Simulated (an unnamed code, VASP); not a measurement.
## SrICl: VASP beside the unnamed code

INCAR

```
ALGO     = Normal         # electronic algorithm
DIPOL    = 0.5 0.5 0.289
EDIFF    = 1E-6           # SCF threshold, eV
ENCUT    = 400            # plane-wave cutoff, eV
GGA      = PE             # functional
GGA_COMPAT= F            
IDIPOL   = 3            
ISIF     = 2              # what is computed and relaxed
ISMEAR   = 0              # smearing method
LASPH    = T              # aspherical terms in the spheres
LCHARG   = F              # write CHGCAR
LDIPOL   = T            
LNONCOLLINEAR= T              # non-collinear magnetism
LORBIT   = 11             # projections on sites
LORBMOM  = T            
LREAL    = F              # projectors in reciprocal space
LSORBIT  = T              # spin-orbit coupling
LWAVE    = F              # write WAVECAR
MAGMOM   = 0 0 0 0 0 0 0 0 0 # initial moments
NBANDS   = 37             # bands
NELM     = 200            # most SCF steps
NELMDL   = -8           
PREC     = Accurate       # precision mode
SIGMA    = 0.01           # smearing width, eV
```

The input KPOINTS:

```
k-points
0
Gamma
  6 6 1
```

File POSCAR:

```
SrICl
1.0
    4.5912437501      0.0000000000      0.0000000000
   -2.2956218750      3.9761337225      0.0000000000
    0.0000000000      0.0000000000     31.1558314144
Sr Cl I
1 1 1
Direct
    0.0000000000      0.0000000000      0.2955376620
    0.3333333333      0.6666666667      0.3369063700
    0.6666666667      0.3333333333      0.2341674103
```

Input for the unnamed code:

```yaml
crystal:
  lattice:
    - [4.5912437501, 0.0, 0.0]
    - [-2.295621875, 3.9761337225, 0.0]
    - [0.0, 0.0, 31.1558314144]
  atoms:
    - { symbol: Sr, position: [0.0, 0.0, 0.295537662] }
    - { symbol: Cl, position: [0.3333333333, 0.6666666667, 0.33690637] }
    - { symbol: I, position: [0.6666666667, 0.3333333333, 0.2341674103] }
  periodic: [true, true, false]
kpoints:
  mp_grid: { grid: [6, 6, 1] }
  band_path:
    path: [[0.0, 0.0, 0.0], [0.5, 0.0, 0.0], [0.3333333333, 0.3333333333, 0.0]]
    npoints: 1
hamiltonian:
  xc: pbe
scf:
  occupations: { method: fixed }
  n_extra_bands: 8
magnetization:
  noncollinear: true
  spin_orbit: true
output:
  forces: true
  stress: true
  eigenvalues: true
  write_density: true
  write_potential: true
  elf: true
  volumetric_format: npy
```

Alike in both runs: task single point; functional PBE; k mesh 6 × 6 × 1; non-collinear spin, spin-orbit coupling.

|  | VASP | unnamed code |
| --- | --- | --- |
| version | VASP 6.6.1 | unnamed code |
| potentials or method | VASP PAW PBE potentials, release 64 (Sr_sv, Cl, I) | plane waves, PAW |
| plane-wave cutoff (eV) | 400 | 420 |
| occupations | gaussian, width 0.01 eV | fixed |
| valence electrons in the cell | 24 | 34 |

VASP gave:

```
rms of the force components (eV/Å) : 0.035
```

Problem. Estimate the unnamed code's values.

Solution. rms of the force components (eV/Å): 0.027.

Atom by atom the forces differ by 0.008 eV/Å (rms over components). VASP's potentials hold 24 valence electrons a cell and the unnamed code's 34, so a difference there can come from the potentials and not from the codes. The unnamed code's warnings: xc potential rough in thin density.

How long it took:

- unnamed code: 22 s of wall time on 4 threads of an Arm Neoverse V2, started by `dft run input.yaml --threads 4 --pin off --max-ram 5529MiB --backend cpu --events-out ev --progress --plain --runs-dir out`.

Each run was timed once on a shared host, so it is rough. A run may also have computed things that aren't shown. The unnamed code was a development build. These times show the scale of the cost.
